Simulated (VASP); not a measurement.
# AlCu (R-3m) in VASP: single point with PBE

Aim: the single point of AlCu with PBE.

Everything below comes from runs of VASP 6.6.1. Logs are shortened: lines on timing, memory, paths and dates and some standing lists are left out, and cuts for length are marked.

### 1 The cell of the first run

It takes space group R-3m (No. 166, trigonal). The conventional cell has a = 2.718 Å, b = 2.718 Å, c = 13.315 Å, α = 90.00°, β = 90.00°, γ = 120.00°. Within 3.6 Å of Al (site symmetry -3m) lie 6 Al at 2.72 Å and 6 Cu at 2.72 Å. Cu (site symmetry -3m) has 6 Cu at 2.72 Å and 6 Al at 2.72 Å within 3.6 Å.

### 2 Single point, PBE

The input, INCAR:

```
SYSTEM = AlCu
PREC     = Accurate       ! precision mode
ENCUT    = 520            ! plane-wave cutoff, eV
EDIFF    = 1E-6           ! SCF threshold, eV
ISMEAR   = 0              ! smearing method
SIGMA    = 0.1            ! smearing width, eV
LREAL    = .False.        ! projectors in reciprocal space
LASPH    = .True.         ! aspherical terms in the spheres
NELM     = 60             ! most SCF steps
ALGO     = Normal         ! electronic algorithm
ISIF     = 2              ! what is computed and relaxed
LWAVE    = .False.        ! write WAVECAR
LCHARG   = .True.         ! write CHGCAR
GGA      = PE             ! functional
LELF     = .True.         ! ELF
LVHAR    = .True.       
NBANDS   = 14             ! bands
```

The input, KPOINTS:

```
regular mesh
0
Gamma
  6 6 6
  0 0 0
```

The input, POSCAR:

```
AlCu
1.0
    1.3589972300      0.7846174200      4.4384663700
   -1.3589972300      0.7846174200      4.4384663700
    0.0000000000     -1.5692348400      4.4384663700
Al Cu
1 1
Direct
    0.5000000000      0.5000000000      0.5000000000
    0.0000000000      0.0000000000      0.0000000000
```

Potentials or basis: VASP PAW PBE potentials, release 64 (Al, Cu).

Run with:

```
$ cat potpaw_PBE.64/Al/POTCAR potpaw_PBE.64/Cu/POTCAR > POTCAR
$ mpirun -np 1 vasp_std > vasp.out
```

OUTCAR:

```text
SYSTEM = AlCu
   PREC = Accurate
   ENCUT = 520
   EDIFF = 1E-6
   ISMEAR = 0
   LREAL = .False.
   LASPH = .True.
   NELM = 60
   ISIF = 2
   GGA = PE

 ion  position               nearest neighbor table
   1  0.500  0.500  0.500-   2 2.72   2 2.72   2 2.72   2 2.72   2 2.72   2 2.72
   2  0.000  0.000  0.000-   1 2.72   1 2.72   1 2.72   1 2.72   1 2.72   1 2.72

  LATTYP: Found a trigonal (rhomboedric) cell.
 ALAT       =     4.7077045027
 COS(alpha) =     0.8333333325

  Lattice vectors:

 A1 = (   1.3589972300,   0.7846174200,   4.4384663700)
 A2 = (  -1.3589972300,   0.7846174200,   4.4384663700)
 A3 = (   0.0000000000,  -1.5692348400,   4.4384663700)

Analysis of symmetry for initial positions (statically):
=====================================================================
 Subroutine PRICEL returns:
 Original cell was already a primitive cell.

 Routine SETGRP: Setting up the symmetry group for a
 trigonal (rhombohedral) supercell.

 Subroutine GETGRP returns: Found 12 space group operations
 (whereof 12 operations were pure point group operations)
 out of a pool of 12 trial point group operations.

The static configuration has the point symmetry D_3d.

Analysis of symmetry for dynamics (positions and initial velocities):
=====================================================================
 Subroutine PRICEL returns:
 Original cell was already a primitive cell.

 Routine SETGRP: Setting up the symmetry group for a
 trigonal (rhombohedral) supercell.

 Subroutine GETGRP returns: Found 12 space group operations
 (whereof 12 operations were pure point group operations)
 out of a pool of 12 trial point group operations.

The dynamic configuration has the point symmetry D_3d.

 Subroutine INISYM returns: Found 12 space group operations
 (whereof 12 operations are pure point group operations),
 and found     1 'primitive' translations

----------------------------------------------------------------------------------------

                                     Primitive cell

  volume of cell :      28.3962

  direct lattice vectors                    reciprocal lattice vectors
     1.358997230  0.784617420  4.438466370     0.367918336  0.212417750  0.075101016
    -1.358997230  0.784617420  4.438466370    -0.367918336  0.212417750  0.075101016
     0.000000000 -1.569234840  4.438466370     0.000000000 -0.424835499  0.075101016

  length of vectors
     4.707704503  4.707704503  4.707704504     0.431422490  0.431422490  0.431422489

  position of ions in fractional coordinates (direct lattice)
     0.500000000  0.500000000  0.500000000
     0.000000000  0.000000000  0.000000000

  ion indices of the primitive-cell ions
   primitive index   ion index
                 1           1
                 2           2

----------------------------------------------------------------------------------------

 KPOINTS: regular mesh

Automatic generation of k-mesh.
 Grid dimensions read from file:
 generate k-points for:    6    6    6

 Generating k-lattice:

  Cartesian coordinates                     Fractional coordinates (reciprocal lattice)
     0.061319723  0.035402958  0.012516836     0.166666667  0.000000000  0.000000000
    -0.061319723  0.035402958  0.012516836     0.000000000  0.166666667  0.000000000
     0.000000000 -0.070805917  0.012516836     0.000000000  0.000000000  0.166666667

  Length of vectors
     0.071903748  0.071903748  0.071903748

  Shift w.r.t. Gamma in fractional coordinates (k-lattice)
     0.000000000  0.000000000  0.000000000

 Subroutine IBZKPT returns following result:
 ===========================================

 Found     32 irreducible k-points:

 Following reciprocal coordinates:
            Coordinates               Weight
  0.000000  0.000000  0.000000      1.000000
  0.166667 -0.000000 -0.000000      6.000000
  0.333333 -0.000000 -0.000000      6.000000
  0.500000 -0.000000 -0.000000      3.000000
  0.166667  0.166667 -0.000000      6.000000
  0.333333  0.166667 -0.000000     12.000000
[... 16 lines left out ...]
  0.500000  0.500000  0.166667      6.000000
 -0.333333  0.500000  0.166667     12.000000
 [... further k-points ...]
   k-points           NKPTS =     32   k-points in BZ     NKDIM =     32   number of bands    NBANDS=     14
   number of dos      NEDOS =    301   number of ions     NIONS =      2
   total plane-waves  NPLWV =  46656
   dimension x,y,z NGX =    36 NGY =   36 NGZ =   36
   dimension x,y,z NGXF=    72 NGYF=   72 NGZF=   72
   ions per type =               1   1
   NGX,Y,Z   is equivalent  to a cutoff of  12.71, 12.71, 12.71 a.u.
   NGXF,Y,Z  is equivalent  to a cutoff of  25.43, 25.43, 25.43 a.u.
 SYSTEM =  AlCu
   PREC   = accura    normal or accurate (medium, high low for compatibility)
   ISTART =      0    job   : 0-new  1-cont  2-samecut
   ICHARG =      2    charge: 1-file 2-atom 10-const
   ISPIN  =      1    spin polarized calculation?
   LNONCOLLINEAR =      F non collinear calculations
   LSORBIT =      F    spin-orbit coupling
   LASPH  =      T    aspherical Exc in radial PAW
   ENCUT  =  520.0 eV  38.22 Ry    6.18 a.u.   8.75  8.75  8.75*2*pi/ulx,y,z
   NELM   =     60;   NELMIN=  2; NELMDL= -5     # of ELM steps
   EDIFF  = 0.1E-05   stopping-criterion for ELM
   LREAL  =      F    real-space projection
   EDIFFG = 0.1E-04   stopping-criterion for IOM
   NSW    =      0    number of steps for IOM
   IBRION =     -1    ionic relax: 0-MD 1-quasi-New 2-CG
   NFREE  =      0    steps in history (QN), initial steepest desc. (CG)
   ISIF   =      2    stress and relaxation
   ISYM   =      2    0-nonsym 1-usesym 2-fastsym
   POTIM  = 0.5000    time-step for ionic-motion
   TEBEG  =    0.0;   TEEND  =   0.0 temperature during run
   PSTRESS=    0.0 pullay stress
   NELECT =      14.0000    total number of electrons
   NUPDOWN=      -1.0000    fix difference up-down
   EMIN   =  10.00;   EMAX   =-10.00  energy-range for DOS
   EFERMI =   0.00;   METHOD = LEGACY
   ISMEAR =     0;   SIGMA  =   0.10  broadening in eV -4-tet -1-fermi 0-gaus
   EFERMI_NEDOS =   21; number of points for ismear=-14 and -15
   IALGO  =     38    algorithm
   IMIX   =      4    mixing-type and parameters
     AMIX     =   0.40;   BMIX     =  1.00
     AMIX_MAG =   1.60;   BMIX_MAG =  1.00
  volume/ion in A,a.u.               =      14.20        95.81
  Fermi-wavevector in a.u.,A,eV,Ry     =   1.293294  2.443971 22.757233  1.672609
  Thomas-Fermi vector in A             =   2.424949
   LORBIT       =      0    0 simple, 1 ext, 2 COOP (PROOUT), +10 PAW based schemes
   GGA     = PE    functional components
   LHFCALC =     F    Hartree Fock is set to
   AEXX    =    0.0000 exact exchange contribution
   IVDW    =     0    specifies the selected vdW correction
   LEPSILON=     F    determine dielectric tensor
   LRPA    =     F    only Hartree local field effects (RPA)
 non-spin polarized calculation
 Gauss-broadening in eV      SIGMA  =   0.10
  energy-cutoff  :      520.00
  volume of cell :       28.40
 maximum number of plane-waves:       780
   NGX = 17   NGY = 17   NGZ = 17

 number of electron      14.0000007 magnetization

 Free energy of the ion-electron system (eV)
  ---------------------------------------------------
  ext. energy  EPLUGINS =         0.00000000
  ---------------------------------------------------
  free energy    TOTEN  =        -7.53402835 eV

  energy without entropy =       -7.52843578  energy(sigma->0) =       -7.53123207

 E-fermi :   7.7853     XC(G=0): -11.2480

 val. band max:        7.7546891444   @ k =  -0.3333   0.1667   0.0000
 cond. band min:       7.8588881402   @ k =   0.1667  -0.0000  -0.0000
 fundamental gap:      0.1041989958
 Fermi energy:         7.7852933143

 k-point     1 :       0.0000    0.0000    0.0000
  band No.  band energies     occupation
      1      -2.8049      2.00000
      2       3.0489      2.00000
      3       4.5976      2.00000
      4       4.6071      2.00000
      5       4.6071      2.00000
      6       5.0342      2.00000
      7       5.0342      2.00000
      8       7.1934      2.00000
      9      21.9050      0.00000
     10      21.9050      0.00000
     11      22.5388      0.00000
     12      22.5388      0.00000
     13      24.4295      0.00000
     14      25.2364      0.00000

 k-point     2 :       0.1667   -0.0000   -0.0000
  band No.  band energies     occupation
      1      -2.0391      2.00000
      2       3.3945      2.00000
      3       4.0887      2.00000
      4       4.4786      2.00000
      5       4.8252      2.00000
      6       4.9833      2.00000
      7       5.9697      2.00000
      8       7.8589      0.29797
      9      15.8922      0.00000
     10      19.3587      0.00000
     11      20.3400      0.00000
     12      21.0139      0.00000
     13      23.1480      0.00000
     14      25.3149      0.00000

 k-point     3 :       0.3333   -0.0000   -0.0000
  band No.  band energies     occupation
      1       0.1632      2.00000
      2       3.5547      2.00000
      3       3.9780      2.00000
      4       4.6081      2.00000
      5       4.8725      2.00000
      6       5.3066      2.00000
      7       7.3138      2.00000
      8       9.1899      0.00000
      9      11.1342      0.00000
     10      14.7210      0.00000
     11      17.7606      0.00000
     12      18.7494      0.00000
     13      20.3453      0.00000
     14      21.3672      0.00000

 k-point     4 :       0.5000   -0.0000   -0.0000
  band No.  band energies     occupation
      1       2.6289      2.00000
      2       3.4706      2.00000
      3       4.0708      2.00000
      4       4.2767      2.00000
      5       4.8199      2.00000
      6       5.5666      2.00000
      7       6.3611      2.00000
      8       9.3441      0.00000
      9      11.0733      0.00000
     10      13.8897      0.00000
     11      16.1263      0.00000
     12      17.2775      0.00000
     13      18.6379      0.00000
     14      19.2791      0.00000

 k-point     5 :       0.1667    0.1667   -0.0000
  band No.  band energies     occupation
      1      -1.9758      2.00000
      2       3.2170      2.00000
      3       4.0753      2.00000
      4       4.4830      2.00000
      5       4.8249      2.00000
      6       4.9881      2.00000
      7       5.5885      2.00000
      8       8.5555      0.00000
      9      16.1701      0.00000
     10      18.9604      0.00000
     11      19.6626      0.00000
[... 276 lines left out ...]
 k-point    22 :      -0.1667    0.3333    0.1667
  band No.  band energies     occupation
      1       2.0848      2.00000
      2       3.7254      2.00000
      3       3.9408      2.00000
      4       4.5418      2.00000
      5       4.6901      2.00000
      6       5.6699      2.00000
      7       7.6758      1.87841
      8       9.9074      0.00000
      9      11.0360      0.00000
     10      11.7123      0.00000
     11      13.2149      0.00000
     12      16.8813      0.00000
     13      22.2181      0.00000
     14      23.1289      0.00000

 k-point    23 :       0.5000    0.5000    0.1667
  band No.  band energies     occupation
      1       0.8419      2.00000
      2       3.0486      2.00000
      3       4.1150      2.00000
      4       4.5659      2.00000
      5       4.8913      2.00000
      6       4.9163      2.00000
      7       5.3062      2.00000
      8      10.0809      0.00000
      9      14.2902      0.00000
     10      15.1606      0.00000
     11      16.7308      0.00000
     12      18.2770      0.00000
     13      20.8668      0.00000
     14      22.8287      0.00000

 k-point    24 :      -0.3333    0.5000    0.1667
  band No.  band energies     occupation
      1       2.5667      2.00000
      2       3.7250      2.00000
      3       4.3449      2.00000
      4       4.4531      2.00000
      5       4.5979      2.00000
      6       5.1769      2.00000
      7       6.6882      2.00000
      8       8.1378      0.00000
      9      11.6553      0.00000
     10      12.8045      0.00000
     11      17.6023      0.00000
     12      18.0607      0.00000
     13      19.9389      0.00000
     14      20.3929      0.00000

 [... further k-points ...]
[... 5 lines left out ...]
  --------------------------------------------------------------------------------------
  -------------------------------------------------------------------------------------
  Total       -0.0072821     -0.0072821     -2.2231913      0.0000000     -0.0000000      0.0000000
  in kB       -0.4108747     -0.4108747   -125.4373068      0.0000000     -0.0000000      0.0000000
  external PRESSURE =     -42.0863520 kB  Pullay stress =       0.0000000 kB

 VOLUME and BASIS-vectors are now :
 -----------------------------------------------------------------------------
  energy-cutoff  :      520.00
  volume of cell :       28.40
      direct lattice vectors                 reciprocal lattice vectors
     1.358997230  0.784617420  4.438466370     0.367918336  0.212417750  0.075101016
    -1.358997230  0.784617420  4.438466370    -0.367918336  0.212417750  0.075101016
     0.000000000 -1.569234840  4.438466370     0.000000000 -0.424835499  0.075101016

 POSITION                                       TOTAL-FORCE (eV/Angst)
 -----------------------------------------------------------------------------------
      0.00000      0.00000      6.65770         0.000000     -0.000000      0.000000
      0.00000      0.00000      0.00000         0.000000      0.000000     -0.000000
 -----------------------------------------------------------------------------------
    total drift:                                0.000000      0.000000     -0.000000

  FREE ENERGIE OF THE ION-ELECTRON SYSTEM (eV)
  ---------------------------------------------------
  free  energy   TOTEN  =        -7.5340283516 eV

  energy  without entropy=       -7.5284357791  energy(sigma->0) =       -7.53123207
```

It took 51 s on 1 thread of AMD EPYC 7R13, shared host; peak memory 0.17 GiB.

Results:

* Free energy: -7.5340 eV
* Pressure: -4.2 GPa
* Band gap on the k mesh: zero (band 7 reaches 7.75 eV, above the bottom of band 8 at 7.13 eV)

Caveat: the k points lie up to 0.45 Å⁻¹ apart.
